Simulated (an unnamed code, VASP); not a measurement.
## Hg3Te: VASP beside the unnamed code

```
Hg Te
1.0
     7.99965    0.00000    0.00000
    -3.99982    6.92790    0.00000
     0.00000    0.00000    4.20769
Hg Te
6 2
Direct
  0.83428 0.66856 0.25000
  0.16572 0.83428 0.75000
  0.33144 0.16572 0.25000
  0.16572 0.33144 0.75000
  0.83428 0.16572 0.25000
  0.66856 0.83428 0.75000
  0.33333 0.66667 0.25000
  0.66667 0.33333 0.75000
```

Alike in both runs: functional PBE; k mesh 6 × 6 × 8; occupations gaussian, width 0.1 eV; no spin polarisation.

The unnamed code relaxed the structure, and its values are those at the end. VASP's run is a single point on that final structure, the one shown.

|  | VASP | unnamed code |
| --- | --- | --- |
| version | VASP 6.6.1 | unnamed code |
| potentials or method | VASP PAW PBE potentials, release 64 (Hg, Te) | scalar-relativistic, plane waves, PAW |
| plane-wave cutoff (eV) | 500 | 420 |
| valence electrons in the cell | 84 | 152 |

The unnamed code gave:

- gap on the k mesh at the Fermi level (eV): none
- pressure (GPa): 0.0
- rms of the force components (eV/Å): 0.001

Problem. Estimate VASP's values.

Solution. gap on the k mesh at the Fermi level (eV): none; pressure (GPa): 0.1; rms of the force components (eV/Å): 0.004.

A gap of «none» marks a metal or a gap that the smearing closes. VASP's potentials hold 84 valence electrons a cell and the unnamed code's 152, so a difference there can come from the potentials and not from the codes.

Spin-orbit coupling is off throughout.

Run times:

|  | VASP | unnamed code |
| --- | --- | --- |
| wall time | not given | 5.9 min |
| run on | 1 core | 1 thread |
| processor | AMD EPYC 7R43 (Zen 3) | Intel Xeon 6975P-C (Granite Rapids) |
| launch command | `mpirun -np 1 vasp_std > vasp.out` | `dft run input.yaml --threads 1 --pin off --max-ram 2560MiB --backend cpu --events-out ev --progress --plain --runs-dir out` |

Each time is that of a single run on a host shared with other jobs, which can slow it. The unnamed code's time covers its whole relaxation, of 18 steps. The unnamed code was a development build.
